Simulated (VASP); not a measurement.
Wanted: the native input for a VASP 6.6.1 run.

```
Task                   : single point
Functional             : LDA
Potentials or basis    : VASP PAW LDA potentials, release 64 (Hf_pv)
Cutoff                 : 500 eV
k mesh                 : 18 × 18 × 18
Occupations            : gaussian, width 0.05 eV
Spin                   : no spin polarisation
Dipole correction      : no
Further INCAR settings : ALGO = Normal; EDIFF = 1e-06; NBANDS = 11
```

The structure of Hf lies in POSCAR:

```
Hf
1.0
   -1.6126730399      1.6126730399      1.6126730399
    1.6126730399     -1.6126730399      1.6126730399
    1.6126730399      1.6126730399     -1.6126730399
Hf
1
Direct
    0.0000000000      0.0000000000      0.0000000000
```

This isn't the form of Hf at room conditions, which is hcp.

These files were run (other wordings do the same):

INCAR

```
PREC = Accurate
ENCUT = 500
EDIFF = 1E-6
ISMEAR = 0
SIGMA = 0.05
LREAL = False
LASPH = True
NELM = 120
ALGO = Normal
ISIF = 2
LWAVE = False
LCHARG = False
NBANDS = 11
GGA_COMPAT = False
```

KPOINTS

```
regular mesh
0
Gamma
  18 18 18
```

Potentials or basis: VASP PAW LDA potentials, release 64 (Hf_pv).

The run is started by

```console
$ cat potpaw_LDA.64/Hf_pv/POTCAR > POTCAR
$ mpirun -np 1 vasp_std > vasp.out
```

It gave:

```json
{
  "Pressure": "30.5 GPa",
  "Band gap on the k mesh": "zero (bands 5 and 6 overlap by 2.62 eV)"
}
```

Caveat: the cell stands under pressure; spin-orbit coupling is left out, which moves the levels of the heavy elements.

It took 18 s on 1 thread of Intel Xeon 8481C, on a shared host, peak memory 0.14 GiB.
